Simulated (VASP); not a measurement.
# Hf (P6_3/mmc) in VASP: single point with PBE

Aim: the single point of Hf with PBE.

Everything below comes from runs of VASP 6.6.1. Logs are shortened: lines on timing, memory, paths and dates and some standing lists are left out, and cuts for length are marked.

### 1 The cell of the first run

The structure is hexagonal, space group P6_3/mmc (No. 194). Conventional cell: a = 3.205 Å, b = 3.205 Å, c = 5.067 Å, α = 90.00°, β = 90.00°, γ = 120.00°. Within 4.1 Å of Hf (site symmetry -6m2) lie 12 Hf at 3.14 to 3.21 Å.

### 2 Single point, PBE

INCAR reads:

```
PREC     = Accurate       # precision mode
ENCUT    = 500            # plane-wave cutoff, eV
EDIFF    = 1E-6           # SCF threshold, eV
ISMEAR   = 0              # smearing method
SIGMA    = 0.1            # smearing width, eV
LREAL    = F              # projectors in reciprocal space
LASPH    = T              # aspherical terms in the spheres
NELM     = 120            # most SCF steps
ALGO     = Normal         # electronic algorithm
ISIF     = 2              # what is computed and relaxed
LWAVE    = F              # write WAVECAR
LCHARG   = F              # write CHGCAR
GGA      = PE             # functional
NBANDS   = 17             # bands
GGA_COMPAT= F
```

KPOINTS reads:

```
Automatic mesh
0
Gamma
  15 15 8
```

POSCAR reads:

```
Hf
1.0
    3.2050008922      0.0000000000      0.0000000000
   -1.6025004461      2.7756121918      0.0000000000
    0.0000000000      0.0000000000      5.0665808643
Hf
2
Direct
    0.3333333333      0.6666666667      0.2500000000
    0.6666666667      0.3333333333      0.7500000000
```

Potentials or basis: VASP PAW PBE potentials, release 64 (Hf_pv).

Launch:

```
cat potpaw_PBE.64/Hf_pv/POTCAR > POTCAR
mpirun -np 1 vasp_std > vasp.out
```

OUTCAR:

```text
PREC = Accurate
   ENCUT = 500
   EDIFF = 1E-6
   ISMEAR = 0
   LREAL = F
   LASPH = T
   NELM = 120
   ISIF = 2
   GGA = PE

 ion  position               nearest neighbor table
   1  0.333  0.667  0.250-   2 3.14   2 3.14   2 3.14   2 3.14   2 3.14   2 3.14
   2  0.667  0.333  0.750-   1 3.14   1 3.14   1 3.14   1 3.14   1 3.14   1 3.14

  LATTYP: Found a hexagonal cell.
 ALAT       =     3.2050008922
 C/A-ratio  =     1.5808360231

  Lattice vectors:

 A1 = (   3.2050008922,   0.0000000000,   0.0000000000)
 A2 = (  -1.6025004461,   2.7756121918,   0.0000000000)
 A3 = (   0.0000000000,   0.0000000000,   5.0665808643)

Analysis of symmetry for initial positions (statically):
=====================================================================
 Subroutine PRICEL returns:
 Original cell was already a primitive cell.

 Routine SETGRP: Setting up the symmetry group for a
 hexagonal supercell.

 Subroutine GETGRP returns: Found 24 space group operations
 (whereof 12 operations were pure point group operations)
 out of a pool of 24 trial point group operations.

The static configuration has the point symmetry D_3d.
 The point group associated with its full space group is D_6h.

Analysis of symmetry for dynamics (positions and initial velocities):
=====================================================================
 Subroutine PRICEL returns:
 Original cell was already a primitive cell.

 Routine SETGRP: Setting up the symmetry group for a
 hexagonal supercell.

 Subroutine GETGRP returns: Found 24 space group operations
 (whereof 12 operations were pure point group operations)
 out of a pool of 24 trial point group operations.

The dynamic configuration has the point symmetry D_3d.
 The point group associated with its full space group is D_6h.

 Subroutine INISYM returns: Found 24 space group operations
 (whereof 12 operations are pure point group operations),
 and found     1 'primitive' translations

----------------------------------------------------------------------------------------

                                     Primitive cell

  volume of cell :      45.0715

  direct lattice vectors                    reciprocal lattice vectors
     3.205000892  0.000000000  0.000000000     0.312012394  0.180140439  0.000000000
    -1.602500446  2.775612192  0.000000000     0.000000000  0.360280879  0.000000000
     0.000000000  0.000000000  5.066580864     0.000000000  0.000000000  0.197371763

  length of vectors
     3.205000892  3.205000892  5.066580864     0.360280879  0.360280879  0.197371763

  position of ions in fractional coordinates (direct lattice)
     0.333333333  0.666666667  0.250000000
     0.666666667  0.333333333  0.750000000

  ion indices of the primitive-cell ions
   primitive index   ion index
                 1           1
                 2           2

----------------------------------------------------------------------------------------

 KPOINTS: Automatic mesh

Automatic generation of k-mesh.
 Grid dimensions read from file:
 generate k-points for:   15   15    8

 Generating k-lattice:

  Cartesian coordinates                     Fractional coordinates (reciprocal lattice)
     0.020800826  0.012009363  0.000000000     0.066666667 -0.000000000  0.000000000
     0.000000000  0.024018725  0.000000000     0.000000000  0.066666667  0.000000000
     0.000000000  0.000000000  0.024671470     0.000000000  0.000000000  0.125000000

  Length of vectors
     0.024018725  0.024018725  0.024671470

  Shift w.r.t. Gamma in fractional coordinates (k-lattice)
     0.000000000  0.000000000  0.000000000

 Subroutine IBZKPT returns following result:
 ===========================================

 Found    135 irreducible k-points:

 Following reciprocal coordinates:
            Coordinates               Weight
  0.000000  0.000000  0.000000      1.000000
  0.066667 -0.000000  0.000000      6.000000
  0.133333  0.000000  0.000000      6.000000
  0.200000 -0.000000  0.000000      6.000000
  0.266667  0.000000  0.000000      6.000000
  0.333333 -0.000000  0.000000      6.000000
[... 16 lines left out ...]
  0.333333  0.200000  0.000000     12.000000
  0.400000  0.200000  0.000000      6.000000
 [... further k-points ...]
   k-points           NKPTS =    135   k-points in BZ     NKDIM =    135   number of bands    NBANDS=     17
   number of dos      NEDOS =    301   number of ions     NIONS =      2
   total plane-waves  NPLWV =  23040
   dimension x,y,z NGX =    24 NGY =   24 NGZ =   40
   dimension x,y,z NGXF=    48 NGYF=   48 NGZF=   80
   ions per type =               2
   NGX,Y,Z   is equivalent  to a cutoff of  12.45, 12.45, 13.12 a.u.
   NGXF,Y,Z  is equivalent  to a cutoff of  24.90, 24.90, 26.25 a.u.
 SYSTEM =  unknown system
   PREC   = accura    normal or accurate (medium, high low for compatibility)
   ISTART =      0    job   : 0-new  1-cont  2-samecut
   ICHARG =      2    charge: 1-file 2-atom 10-const
   ISPIN  =      1    spin polarized calculation?
   LNONCOLLINEAR =      F non collinear calculations
   LSORBIT =      F    spin-orbit coupling
   LASPH  =      T    aspherical Exc in radial PAW
   ENCUT  =  500.0 eV  36.75 Ry    6.06 a.u.   5.84  5.84  9.24*2*pi/ulx,y,z
   NELM   =    120;   NELMIN=  2; NELMDL= -5     # of ELM steps
   EDIFF  = 0.1E-05   stopping-criterion for ELM
   LREAL  =      F    real-space projection
   EDIFFG = 0.1E-04   stopping-criterion for IOM
   NSW    =      0    number of steps for IOM
   IBRION =     -1    ionic relax: 0-MD 1-quasi-New 2-CG
   NFREE  =      0    steps in history (QN), initial steepest desc. (CG)
   ISIF   =      2    stress and relaxation
   ISYM   =      2    0-nonsym 1-usesym 2-fastsym
   POTIM  = 0.5000    time-step for ionic-motion
   TEBEG  =    0.0;   TEEND  =   0.0 temperature during run
   PSTRESS=    0.0 pullay stress
   NELECT =      20.0000    total number of electrons
   NUPDOWN=      -1.0000    fix difference up-down
   EMIN   =  10.00;   EMAX   =-10.00  energy-range for DOS
   EFERMI =   0.00;   METHOD = LEGACY
   ISMEAR =     0;   SIGMA  =   0.10  broadening in eV -4-tet -1-fermi 0-gaus
   EFERMI_NEDOS =   21; number of points for ismear=-14 and -15
   IALGO  =     38    algorithm
   IMIX   =      4    mixing-type and parameters
     AMIX     =   0.40;   BMIX     =  1.00
     AMIX_MAG =   1.60;   BMIX_MAG =  1.00
  volume/ion in A,a.u.               =      22.54       152.08
  Fermi-wavevector in a.u.,A,eV,Ry     =   1.248679  2.359661 21.214198  1.559200
  Thomas-Fermi vector in A             =   2.382755
   LORBIT       =      0    0 simple, 1 ext, 2 COOP (PROOUT), +10 PAW based schemes
   GGA     = PE    functional components
   LHFCALC =     F    Hartree Fock is set to
   AEXX    =    0.0000 exact exchange contribution
   IVDW    =     0    specifies the selected vdW correction
   LEPSILON=     F    determine dielectric tensor
   LRPA    =     F    only Hartree local field effects (RPA)
 non-spin polarized calculation
 Gauss-broadening in eV      SIGMA  =   0.10
  energy-cutoff  :      500.00
  volume of cell :       45.07
 maximum number of plane-waves:      1164
 NGX is ok and might be reduce to    24

 number of electron      20.0000005 magnetization

 Free energy of the ion-electron system (eV)
  ---------------------------------------------------
  ext. energy  EPLUGINS =         0.00000000
  ---------------------------------------------------
  free energy    TOTEN  =       -19.85373860 eV

  energy without entropy =      -19.84652905  energy(sigma->0) =      -19.85013383

 E-fermi :   4.8776     XC(G=0): -11.2500

 val. band max:        4.8543877773   @ k =   0.1333   0.0000   0.0000
 cond. band min:       4.9007456800   @ k =   0.1333   0.0667   0.2500
 fundamental gap:      0.0463579027
 Fermi energy:         4.8775999230

 k-point     1 :       0.0000    0.0000    0.0000
  band No.  band energies     occupation
      1     -26.2163      2.00000
      2     -25.4881      2.00000
      3     -25.4881      2.00000
      4     -25.3691      2.00000
      5     -25.3627      2.00000
      6     -25.3627      2.00000
[... 9 lines left out ...]
     16       7.4828      0.00000
     17      10.1602      0.00000

 k-point     2 :       0.0667   -0.0000    0.0000
  band No.  band energies     occupation
      1     -26.2050      2.00000
      2     -25.5121      2.00000
      3     -25.4962      2.00000
      4     -25.3881      2.00000
      5     -25.3743      2.00000
      6     -25.3659      2.00000
[... 9 lines left out ...]
     16       7.3538      0.00000
     17      10.2672      0.00000

 k-point     3 :       0.1333    0.0000    0.0000
  band No.  band energies     occupation
      1     -26.1722      2.00000
      2     -25.5797      2.00000
      3     -25.5186      2.00000
      4     -25.4585      2.00000
      5     -25.3900      2.00000
      6     -25.3754      2.00000
[... 9 lines left out ...]
     16       7.3313      0.00000
     17      10.5083      0.00000

 k-point     4 :       0.2000   -0.0000    0.0000
  band No.  band energies     occupation
      1     -26.1208      2.00000
      2     -25.6795      2.00000
      3     -25.5590      2.00000
      4     -25.5504      2.00000
      5     -25.4161      2.00000
      6     -25.3903      2.00000
[... 9 lines left out ...]
     16       7.8954      0.00000
     17      10.7735      0.00000

 k-point     5 :       0.2667    0.0000    0.0000
  band No.  band energies     occupation
      1     -26.0554      2.00000
      2     -25.7941      2.00000
      3     -25.6702      2.00000
      4     -25.5856      2.00000
      5     -25.4522      2.00000
      6     -25.4083      2.00000
[... 9 lines left out ...]
     16       8.6341      0.00000
     17      10.9928      0.00000

 k-point     6 :       0.3333   -0.0000    0.0000
  band No.  band energies     occupation
      1     -25.9830      2.00000
      2     -25.9035      2.00000
      3     -25.7728      2.00000
      4     -25.6184      2.00000
      5     -25.4966      2.00000
      6     -25.4262      2.00000
[... 9 lines left out ...]
     16       9.4795      0.00000
     17      11.1453      0.00000

 k-point     7 :       0.4000   -0.0000    0.0000
  band No.  band energies     occupation
      1     -25.9885      2.00000
      2     -25.9138      2.00000
      3     -25.8506      2.00000
      4     -25.6434      2.00000
      5     -25.5437      2.00000
      6     -25.4405      2.00000
[... 9 lines left out ...]
     16      10.3285      0.00000
     17      11.2360      0.00000

 k-point     8 :       0.4667   -0.0000    0.0000
  band No.  band energies     occupation
      1     -26.0348      2.00000
      2     -25.8925      2.00000
      3     -25.8662      2.00000
      4     -25.6570      2.00000
      5     -25.5793      2.00000
      6     -25.4484      2.00000
[... 9 lines left out ...]
     16      11.1793      0.00000
     17      11.2770      0.00000
[... 203 lines left out ...]
      1     -25.9670      2.00000
      2     -25.8894      2.00000
      3     -25.8473      2.00000
      4     -25.6782      2.00000
      5     -25.5612      2.00000
      6     -25.4984      2.00000
[... 9 lines left out ...]
     16      10.9496      0.00000
     17      11.1367      0.00000

 k-point    20 :       0.4000    0.1333    0.0000
  band No.  band energies     occupation
      1     -26.0087      2.00000
      2     -25.8698      2.00000
      3     -25.8403      2.00000
      4     -25.7040      2.00000
      5     -25.5993      2.00000
      6     -25.5093      2.00000
[... 9 lines left out ...]
     16      10.9700      0.00000
     17      11.7495      0.00000

 k-point    21 :       0.2000    0.2000    0.0000
  band No.  band energies     occupation
      1     -25.9640      2.00000
      2     -25.8433      2.00000
      3     -25.8269      2.00000
      4     -25.6195      2.00000
      5     -25.5087      2.00000
      6     -25.4990      2.00000
[... 9 lines left out ...]
     16      10.2098      0.00000
     17      10.8054      0.00000

 k-point    22 :       0.2667    0.2000    0.0000
  band No.  band energies     occupation
      1     -25.9173      2.00000
      2     -25.8950      2.00000
      3     -25.8506      2.00000
      4     -25.6749      2.00000
      5     -25.5569      2.00000
      6     -25.5397      2.00000
[... 9 lines left out ...]
     16      10.7859      0.00000
     17      11.1090      0.00000

 k-point    23 :       0.3333    0.2000    0.0000
  band No.  band energies     occupation
      1     -25.9672      2.00000
      2     -25.8513      2.00000
      3     -25.8321      2.00000
      4     -25.7293      2.00000
      5     -25.6056      2.00000
      6     -25.5656      2.00000
[... 9 lines left out ...]
     16      10.7693      0.00000
     17      11.6478      0.00000

 k-point    24 :       0.4000    0.2000    0.0000
  band No.  band energies     occupation
      1     -25.9846      2.00000
      2     -25.8448      2.00000
      3     -25.8016      2.00000
      4     -25.7558      2.00000
      5     -25.6312      2.00000
      6     -25.5744      2.00000
[... 9 lines left out ...]
     16      10.7626      0.00000
     17      11.2149      0.00000

 [... further k-points ...]

------------------------ aborting loop because EDIFF is reached ----------------------------------------

  FORCE on cell =-STRESS in cart. coord.  units (eV):
  Direction    XX          YY          ZZ          XY          YZ          ZX
  --------------------------------------------------------------------------------------
  -------------------------------------------------------------------------------------
  Total       -0.1168710     -0.1168710     -0.1389742      0.0000000     -0.0000000     -0.0000000
  in kB       -4.1544684     -4.1544684     -4.9401791      0.0000000     -0.0000000     -0.0000000
  external PRESSURE =      -4.4163720 kB  Pullay stress =       0.0000000 kB

 VOLUME and BASIS-vectors are now :
 -----------------------------------------------------------------------------
  energy-cutoff  :      500.00
  volume of cell :       45.07
      direct lattice vectors                 reciprocal lattice vectors
     3.205000892  0.000000000  0.000000000     0.312012394  0.180140439  0.000000000
    -1.602500446  2.775612192  0.000000000     0.000000000  0.360280879  0.000000000
     0.000000000  0.000000000  5.066580864     0.000000000  0.000000000  0.197371763

 POSITION                                       TOTAL-FORCE (eV/Angst)
 -----------------------------------------------------------------------------------
     -0.00000      1.85041      1.26665        -0.000000      0.000000      0.000000
      1.60250      0.92520      3.79994         0.000000     -0.000000      0.000000
 -----------------------------------------------------------------------------------
    total drift:                               -0.000000      0.000000     -0.000000

  FREE ENERGIE OF THE ION-ELECTRON SYSTEM (eV)
  ---------------------------------------------------
  free  energy   TOTEN  =       -19.8537386023 eV

  energy  without entropy=      -19.8465290478  energy(sigma->0) =      -19.85013383
```

Wall time 68 s (1 thread of Intel Xeon (Emerald Rapids), shared host); peak memory 0.22 GiB.

What came out:

```
Free energy            : -19.8537 eV
Pressure               : -0.4 GPa
Band gap on the k mesh : zero (bands 10 and 11 overlap by 1.61 eV)
```

Levels at points of the mesh, in eV from the Fermi level:
| k point | band 7 | band 8 | band 9 | band 10 | band 11 | band 12 | band 13 | band 14 |
| --- | --- | --- | --- | --- | --- | --- | --- | --- |
| (0.00, 0.00, 0.00) | -7.37 | -3.69 | 0.61 | 1.17 | 1.17 | 1.45 | 1.98 | 1.98 |
| (0.00, 0.00, 0.50) | -5.40 | -5.40 | 0.14 | 0.14 | 1.06 | 1.06 | 1.06 | 1.06 |

Caveat: spin-orbit coupling is left out, which moves the levels of the heavy elements.

The gap in the log of VASP goes by the Fermi energy; the results here count the filled bands.